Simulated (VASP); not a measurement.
Here is a VASP 6.6.1 calculation.

INCAR

```
PREC = Accurate ; ENCUT = 600
EDIFF = 1E-6 ; ISMEAR = 0
SIGMA = 0.1 ; LREAL = False
LASPH = True ; NELM = 150
ALGO = Fast ; ISIF = 3
LWAVE = False ; LCHARG = False
ISPIN = 2 ; MAGMOM = 3 1
LORBIT = 11 ; LMAXMIX = 4
GGA = PS ; IBRION = 2
NSW = 80 ; EDIFFG = -0.01
KPAR = 4
```

File KPOINTS:

```
Automatic mesh
0
Gamma
  18 18 18
```

The input POSCAR:

```
CoO
1.0
    1.5054695445      0.8691832468      2.4399269062
   -1.5054695445      0.8691832468      2.4399269062
    0.0000000000     -1.7383664936      2.4399269062
Co O
1 1
Direct
    0.0000000000      0.0000000000      0.0000000000
    0.5000000000      0.5000000000      0.5000000000
```

Potentials or basis: VASP PAW PBE potentials, release 64 (Co, O).

Launch:

```console
$ cat potpaw_PBE.64/Co/POTCAR potpaw_PBE.64/O/POTCAR > POTCAR
$ mpirun -np 4 vasp_std > vasp.out
```

(1) Predict the site moments.

(2) What does it give for the relaxed volume?

(3) Predict the relaxed cell.

Results:

(1) Co +2.35; O +0.26 μB.

(2) 8.91 Å³/atom.

(3) a = 2.831 Å, b = 2.831 Å, c = 2.831 Å, α = 65.09°, β = 65.09°, γ = 65.09°.

Caveat: the PAW data sets were made with another functional, which shifts forces and pressure a little; a cell with one magnetic atom can't hold antiferromagnetic order, which such compounds often take.

Cost: the PBEsol cell relaxation behind this (2 atoms in its input) took 41 min (wall time) on 4 MPI ranks of virtual AMD Turin. The host was shared, so the time is rough.
